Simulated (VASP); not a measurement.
# AlGaAs2 (P-4m2) in VASP: settings compared

AlGaAs2 is run at these levels: PBE-based screened hybrid, HSE06; tasks: single point.

All numbers are computed with VASP 6.6.1; they aren't measurements. Logs are shortened: lines on timing, memory, paths and dates and some standing lists are left out, and cuts for length are marked.

**1. The cell of the first run**

Symmetry: P-4m2, No. 115, tetragonal system. The conventional cell has a = 4.016 Å, b = 4.016 Å, c = 5.662 Å, α = 90.00°, β = 90.00°, γ = 90.00°. Within 3.2 Å of Al (site symmetry -4m2) lie 4 As at 2.45 Å. As (site symmetry 2mm) has 2 Al at 2.45 Å and 2 Ga at 2.46 Å within 3.2 Å. Ga (site symmetry -4m2) has 4 As at 2.46 Å within 3.2 Å.

**2. Single point, PBE-based screened hybrid**

The input, POSCAR:

```
AlGaAs2
1.0
    4.0155116271      0.0000000000      0.0000000000
    0.0000000000      4.0155116271      0.0000000000
    0.0000000000      0.0000000000      5.6623033930
Al As Ga
1 2 1
Direct
    0.0000000000      0.0000000000      0.0000000000
    0.0000000000      0.5000000000      0.2492713591
    0.5000000000      0.0000000000      0.7507286409
    0.5000000000      0.5000000000      0.5000000000
```

The input, INCAR.step1:

```
SYSTEM = AlGaAs2
ALGO = Normal
EDIFF = 1E-5
ENCUT = 400
GGA = PE
GGA_COMPAT = .FALSE.
ISIF = 2
ISMEAR = 0
LASPH = .TRUE.
LCHARG = .FALSE.
LREAL = .FALSE.
LWAVE = .TRUE.
NBANDS = 21
NELM = 120
PREC = Accurate
SIGMA = 0.01
```

The input, INCAR.step2:

```
SYSTEM = AlGaAs2
AEXX = 0.1
ALGO = Normal
EDIFF = 1E-6
ENCUT = 400
GGA = PE
GGA_COMPAT = .FALSE.
HFSCREEN = 0.1
ISIF = 2
ISMEAR = 0
ISTART = 1
LASPH = .TRUE.
LCHARG = .FALSE.
LHFCALC = .TRUE.
LREAL = .FALSE.
LWAVE = .FALSE.
NBANDS = 21
NELM = 120
PREC = Accurate
PRECFOCK = Normal
SIGMA = 0.01
```

The input, KPOINTS:

```
k-points
0
G
  4 4 2
  0 0 0
```

Potentials or basis: VASP PAW PBE potentials, release 64 (Al, As, Ga_d).

The run is started by

```
cat potpaw_PBE.64/Al/POTCAR potpaw_PBE.64/As/POTCAR potpaw_PBE.64/Ga_d/POTCAR > POTCAR
cp INCAR.step1 INCAR
mpirun -np 1 vasp_std > vasp.out
cp INCAR.step2 INCAR
mpirun -np 1 vasp_std > vasp.out
```

OUTCAR:

```text
SYSTEM = AlGaAs2
   AEXX = 0.1
   EDIFF = 1E-6
   ENCUT = 400
   GGA = PE
   HFSCREEN = 0.1
   ISIF = 2
   ISMEAR = 0
   ISTART = 1
   LASPH = .TRUE.
   LHFCALC = .TRUE.
   LREAL = .FALSE.
   NELM = 120
   PREC = Accurate
   PRECFOCK = Normal

 ion  position               nearest neighbor table
   1  0.000  0.000  0.000-   2 2.45   3 2.45   2 2.45   3 2.45
   2  0.000  0.500  0.249-   1 2.45   1 2.45   4 2.46   4 2.46
   3  0.500  0.000  0.751-   1 2.45   1 2.45   4 2.46   4 2.46
   4  0.500  0.500  0.500-   2 2.46   3 2.46   3 2.46   2 2.46

  LATTYP: Found a simple tetragonal cell.
 ALAT       =     4.0155116271
 C/A-ratio  =     1.4101075825

  Lattice vectors:

 A1 = (   4.0155116271,   0.0000000000,   0.0000000000)
 A2 = (   0.0000000000,   4.0155116271,   0.0000000000)
 A3 = (   0.0000000000,   0.0000000000,   5.6623033930)

Analysis of symmetry for initial positions (statically):
=====================================================================
 Subroutine PRICEL returns:
 Original cell was already a primitive cell.

 Routine SETGRP: Setting up the symmetry group for a
 simple tetragonal supercell.

 Subroutine GETGRP returns: Found  8 space group operations
 (whereof  8 operations were pure point group operations)
 out of a pool of 16 trial point group operations.

The static configuration has the point symmetry D_2d.

Analysis of symmetry for dynamics (positions and initial velocities):
=====================================================================
 Subroutine PRICEL returns:
 Original cell was already a primitive cell.

 Routine SETGRP: Setting up the symmetry group for a
 simple tetragonal supercell.

 Subroutine GETGRP returns: Found  8 space group operations
 (whereof  8 operations were pure point group operations)
 out of a pool of 16 trial point group operations.

The dynamic configuration has the point symmetry D_2d.

 Subroutine INISYM returns: Found  8 space group operations
 (whereof  8 operations are pure point group operations),
 and found     1 'primitive' translations

----------------------------------------------------------------------------------------

                                     Primitive cell

  volume of cell :      91.3009

  direct lattice vectors                    reciprocal lattice vectors
     4.015511627  0.000000000  0.000000000     0.249034268  0.000000000  0.000000000
     0.000000000  4.015511627  0.000000000     0.000000000  0.249034268  0.000000000
     0.000000000  0.000000000  5.662303393     0.000000000  0.000000000  0.176606573

  length of vectors
     4.015511627  4.015511627  5.662303393     0.249034268  0.249034268  0.176606573

  position of ions in fractional coordinates (direct lattice)
     0.000000000  0.000000000  0.000000000
     0.000000000  0.500000000  0.249271359
     0.500000000  0.000000000  0.750728641
     0.500000000  0.500000000  0.500000000

  ion indices of the primitive-cell ions
   primitive index   ion index
                 1           1
                 2           2
                 3           3
                 4           4

----------------------------------------------------------------------------------------

 KPOINTS: k-points

Automatic generation of k-mesh.
 Grid dimensions read from file:
 generate k-points for:    4    4    2

 Generating k-lattice:

  Cartesian coordinates                     Fractional coordinates (reciprocal lattice)
     0.062258567  0.000000000  0.000000000     0.250000000  0.000000000  0.000000000
     0.000000000  0.062258567  0.000000000     0.000000000  0.250000000  0.000000000
     0.000000000  0.000000000  0.088303287     0.000000000  0.000000000  0.500000000

  Length of vectors
     0.062258567  0.062258567  0.088303287

  Shift w.r.t. Gamma in fractional coordinates (k-lattice)
     0.000000000  0.000000000  0.000000000

 Subroutine IBZKPT returns following result:
 ===========================================

 Found     12 irreducible k-points:

 Following reciprocal coordinates:
            Coordinates               Weight
  0.000000  0.000000  0.000000      1.000000
  0.250000  0.000000  0.000000      4.000000
  0.500000  0.000000  0.000000      2.000000
  0.250000  0.250000  0.000000      4.000000
  0.500000  0.250000  0.000000      4.000000
  0.500000  0.500000  0.000000      1.000000
  0.000000  0.000000  0.500000      1.000000
  0.250000  0.000000  0.500000      4.000000
  0.500000  0.000000  0.500000      2.000000
  0.250000  0.250000  0.500000      4.000000
  0.500000  0.250000  0.500000      4.000000
  0.500000  0.500000  0.500000      1.000000
   k-points           NKPTS =     12   k-points in BZ     NKDIM =     32   number of bands    NBANDS=     21
   number of dos      NEDOS =    301   number of ions     NIONS =      4
   total plane-waves  NPLWV =  31360
   dimension x,y,z NGX =    28 NGY =   28 NGZ =   40
   dimension x,y,z NGXF=    56 NGYF=   56 NGZF=   80
   ions per type =               1   2   1
   NGX,Y,Z   is equivalent  to a cutoff of  11.59, 11.59, 11.74 a.u.
   NGXF,Y,Z  is equivalent  to a cutoff of  23.18, 23.18, 23.49 a.u.
 SYSTEM =  AlGaAs2
   PREC   = accura    normal or accurate (medium, high low for compatibility)
   ISTART =      1    job   : 0-new  1-cont  2-samecut
   ICHARG =      0    charge: 1-file 2-atom 10-const
   ISPIN  =      1    spin polarized calculation?
   LNONCOLLINEAR =      F non collinear calculations
   LSORBIT =      F    spin-orbit coupling
   LASPH  =      T    aspherical Exc in radial PAW
   ENCUT  =  400.0 eV  29.40 Ry    5.42 a.u.   6.55  6.55  9.23*2*pi/ulx,y,z
   NELM   =    120;   NELMIN=  2; NELMDL=  0     # of ELM steps
   EDIFF  = 0.1E-05   stopping-criterion for ELM
   LREAL  =      F    real-space projection
   EDIFFG = 0.1E-04   stopping-criterion for IOM
   NSW    =      0    number of steps for IOM
   IBRION =     -1    ionic relax: 0-MD 1-quasi-New 2-CG
   NFREE  =      0    steps in history (QN), initial steepest desc. (CG)
   ISIF   =      2    stress and relaxation
   ISYM   =      3    0-nonsym 1-usesym 2-fastsym
   POTIM  = 0.5000    time-step for ionic-motion
   TEBEG  =    0.0;   TEEND  =   0.0 temperature during run
   PSTRESS=    0.0 pullay stress
   NELECT =      26.0000    total number of electrons
   NUPDOWN=      -1.0000    fix difference up-down
   EMIN   =  10.00;   EMAX   =-10.00  energy-range for DOS
   EFERMI =   0.00;   METHOD = LEGACY
   ISMEAR =     0;   SIGMA  =   0.01  broadening in eV -4-tet -1-fermi 0-gaus
   EFERMI_NEDOS =   21; number of points for ismear=-14 and -15
   IALGO  =     38    algorithm
   IMIX   =      1    mixing-type and parameters
     AMIX     =   0.40;   BMIX     =  1.00
     AMIX_MAG =   1.60;   BMIX_MAG =  1.00
  volume/ion in A,a.u.               =      22.83       154.03
  Fermi-wavevector in a.u.,A,eV,Ry     =   1.077063  2.035353 15.783629  1.160064
  Thomas-Fermi vector in A             =   2.212964
   LORBIT       =      0    0 simple, 1 ext, 2 COOP (PROOUT), +10 PAW based schemes
   GGA     = PE    functional components
   LHFCALC =     T    Hartree Fock is set to
   PRECFOCK=normal    Normal, Fast or Accurate (Low or Medium for compatibility)
   ENCUT4O =  -1.0   cutoff for four orbital integrals eV
   NKREDX  =     1    reduce k-point grid by
   NKREDY  =     1    reduce k-point grid by
   NKREDZ  =     1    reduce k-point grid by
   AEXX    =    0.1000 exact exchange contribution
   HFSCREEN=    0.1000 screening length (either q_TF or 0.3 A-1)
   HFSCREENC=   0.1000 screening length for correlation (either q_TF or 0.3 A-1)
   ENCUTFOCK=  -1.0 apply spherical cutoff to Coloumb kernel
   IVDW    =     0    specifies the selected vdW correction
   LEPSILON=     F    determine dielectric tensor
   LRPA    =     F    only Hartree local field effects (RPA)
 non-spin polarized calculation
 Gauss-broadening in eV      SIGMA  =   0.01
  energy-cutoff  :      400.00
  volume of cell :       91.30
 maximum number of plane-waves:      1696
 NGX is ok and might be reduce to    28
  NGX = 20; NGY = 20; NGZ = 28

 number of electron      26.0000020 magnetization

 Free energy of the ion-electron system (eV)
  ---------------------------------------------------
  ext. energy  EPLUGINS =         0.00000000
  ---------------------------------------------------
  free energy    TOTEN  =       -19.12380148 eV

  energy without entropy =      -19.12380148  energy(sigma->0) =      -19.12380148

 E-fermi :   3.7091     XC(G=0):  -8.5809

 val. band max:        3.5969098133   @ k =   0.0000   0.0000   0.0000
 cond. band min:       5.0973132242   @ k =   0.5000   0.0000   0.5000
 fundamental gap:      1.5004034109
 Fermi energy:         3.7090644583

 k-point     1 :       0.0000    0.0000    0.0000
  band No.  band energies     occupation
      1     -12.0921      2.00000
      2     -12.0292      2.00000
      3     -12.0292      2.00000
      4     -11.9888      2.00000
      5     -11.9641      2.00000
      6      -9.1580      2.00000
[... 13 lines left out ...]
     20      12.2757      0.00000
     21      13.4774      0.00000

 k-point     2 :       0.2500    0.0000    0.0000
  band No.  band energies     occupation
      1     -12.0834      2.00000
      2     -12.0444      2.00000
      3     -12.0284      2.00000
      4     -11.9839      2.00000
      5     -11.9683      2.00000
      6      -8.7105      2.00000
[... 13 lines left out ...]
     20      11.7450      0.00000
     21      12.3646      0.00000

 k-point     3 :       0.5000    0.0000    0.0000
  band No.  band energies     occupation
      1     -12.0810      2.00000
      2     -12.0536      2.00000
      3     -12.0275      2.00000
      4     -11.9784      2.00000
      5     -11.9726      2.00000
      6      -7.7197      2.00000
[... 13 lines left out ...]
     20       9.9728      0.00000
     21      10.2842      0.00000
[... 169 lines left out ...]
 k-point    11 :       0.5000    0.2500    0.5000
  band No.  band energies     occupation
      1     -12.0806      2.00000
      2     -12.0639      2.00000
      3     -12.0160      2.00000
      4     -11.9780      2.00000
      5     -11.9758      2.00000
      6      -7.2657      2.00000
[... 13 lines left out ...]
     20      11.7754      0.00000
     21      11.8543      0.00000

 k-point    12 :       0.5000    0.5000    0.5000
  band No.  band energies     occupation
      1     -12.0776      2.00000
      2     -12.0776      2.00000
      3     -12.0015      2.00000
      4     -11.9836      2.00000
      5     -11.9739      2.00000
      6      -6.8023      2.00000
[... 13 lines left out ...]
     20       9.8583      0.00000
     21      10.3987      0.00000

------------------------ aborting loop because EDIFF is reached ----------------------------------------

  FORCE on cell =-STRESS in cart. coord.  units (eV):
  Direction    XX          YY          ZZ          XY          YZ          ZX
  --------------------------------------------------------------------------------------
  -------------------------------------------------------------------------------------
  Total        0.9614239      0.9614239      0.4541286      0.0000000      0.0000000     -0.0000000
  in kB       16.8713784     16.8713784      7.9691968      0.0000000      0.0000000     -0.0000000
  external PRESSURE =      13.9039845 kB  Pullay stress =       0.0000000 kB

 VOLUME and BASIS-vectors are now :
 -----------------------------------------------------------------------------
  energy-cutoff  :      400.00
  volume of cell :       91.30
      direct lattice vectors                 reciprocal lattice vectors
     4.015511627  0.000000000  0.000000000     0.249034268  0.000000000  0.000000000
     0.000000000  4.015511627  0.000000000     0.000000000  0.249034268  0.000000000
     0.000000000  0.000000000  5.662303393     0.000000000  0.000000000  0.176606573

 POSITION                                       TOTAL-FORCE (eV/Angst)
 -----------------------------------------------------------------------------------
      0.00000      0.00000      0.00000        -0.000000      0.000000      0.000000
      0.00000      2.00776      1.41145         0.000000      0.000000     -0.056406
      2.00776      0.00000      4.25085         0.000000     -0.000000      0.056406
      2.00776      2.00776      2.83115         0.000000      0.000000      0.000000
 -----------------------------------------------------------------------------------
    total drift:                                0.000003      0.000001     -0.000000

  FREE ENERGIE OF THE ION-ELECTRON SYSTEM (eV)
  ---------------------------------------------------
  free  energy   TOTEN  =       -19.1238014761 eV

  energy  without entropy=      -19.1238014761  energy(sigma->0) =      -19.12380148
```

Wall time 9.1 min (1 thread of Intel Xeon 6975P-C, shared host); peak memory 0.3 GiB.

Results:

* Free energy: -19.1238 eV
* Pressure: 1.4 GPa
* Largest force: 0.056 eV/Å
* Band gap on the k mesh: 1.50 eV, indirect (least direct gap 1.52 eV)

Forces in eV/Å, atoms in the order of the input:
```
Al   0.000  0.000  0.000
As   0.000  0.000 -0.056
As   0.000  0.000  0.056
Ga   0.000  0.000  0.000
```

Stress tensor (GPa, compression positive):
```
1.69 0.00 0.00
0.00 1.69 0.00
0.00 0.00 0.80
```

Caveat: the k points lie up to 0.55 Å⁻¹ apart; the PAW data sets were made with another functional, which shifts forces and pressure a little. A k mesh can miss the band edges.

**3. Single point, HSE06**

POSCAR is that of step 2.

The input, INCAR.step1:

```
PREC = Accurate
ENCUT = 400
EDIFF = 1E-5
ISMEAR = -1
SIGMA = 0.2
LREAL = False
LASPH = True
NELM = 120
ALGO = Normal
ISIF = 2
LWAVE = True
LCHARG = False
NBANDS = 21
GGA = PE
GGA_COMPAT = False
```

The input, INCAR.step2:

```
PREC = Accurate
ENCUT = 400
EDIFF = 1E-6
ISMEAR = -1
SIGMA = 0.2
LREAL = False
LASPH = True
NELM = 120
ALGO = Normal
ISIF = 2
LWAVE = False
LCHARG = False
GGA = PE
LHFCALC = True
HFSCREEN = 0.2079
PRECFOCK = Normal
NBANDS = 21
ISTART = 1
GGA_COMPAT = False
```

The input, KPOINTS:

```
regular mesh
0
Gamma
  4 4 2
```

Potentials or basis: VASP PAW PBE potentials, release 64 (Al, As, Ga_d).

The run is started by

```
cat potpaw_PBE.64/Al/POTCAR potpaw_PBE.64/As/POTCAR potpaw_PBE.64/Ga_d/POTCAR > POTCAR
cp INCAR.step1 INCAR
mpirun -np 1 vasp_std > vasp.out
cp INCAR.step2 INCAR
mpirun -np 1 vasp_std > vasp.out
```

It took 14 min on 1 thread of Intel Xeon 6975P-C, shared host; peak memory 0.3 GiB.

The run converged. Its results:

| Property | Result |
| --- | --- |
| Free energy | -20.7339 eV |
| Pressure | 0.1 GPa |
| Largest force | 0.035 eV/Å |
| Band gap on the k mesh | 1.87 eV, indirect (least direct gap 1.94 eV) |

Forces in eV/Å, atoms in the order of the input:
```
Al   0.000  0.000  0.000
As   0.000  0.000 -0.035
As   0.000  0.000  0.035
Ga   0.000  0.000  0.000
```

Stress tensor (GPa, compression positive):
```
 0.42  0.00  0.00
 0.00  0.42  0.00
 0.00  0.00 -0.45
```

Levels at points of the mesh, in eV from the valence-band top:
```tsv
k point	band 11	band 12	band 13	band 14	band 15	band 16
(0.00, 0.00, 0.00)	0.00	0.00	0.00	1.94	2.16	2.88
(0.50, 0.00, 0.00)	-3.29	-1.19	-1.09	3.77	3.99	6.53
(0.50, 0.50, 0.00)	-2.59	-2.59	-2.57	2.11	2.11	2.22
(0.00, 0.00, 0.50)	-1.74	-1.50	-1.50	2.79	3.17	4.35
(0.50, 0.00, 0.50)	-1.07	-0.99	-0.97	1.87	2.81	5.35
(0.50, 0.50, 0.50)	-3.52	-3.27	-3.27	5.28	5.28	5.84
```

Caveat: the k points lie up to 0.55 Å⁻¹ apart; the PAW data sets were made with another functional, which shifts forces and pressure a little.
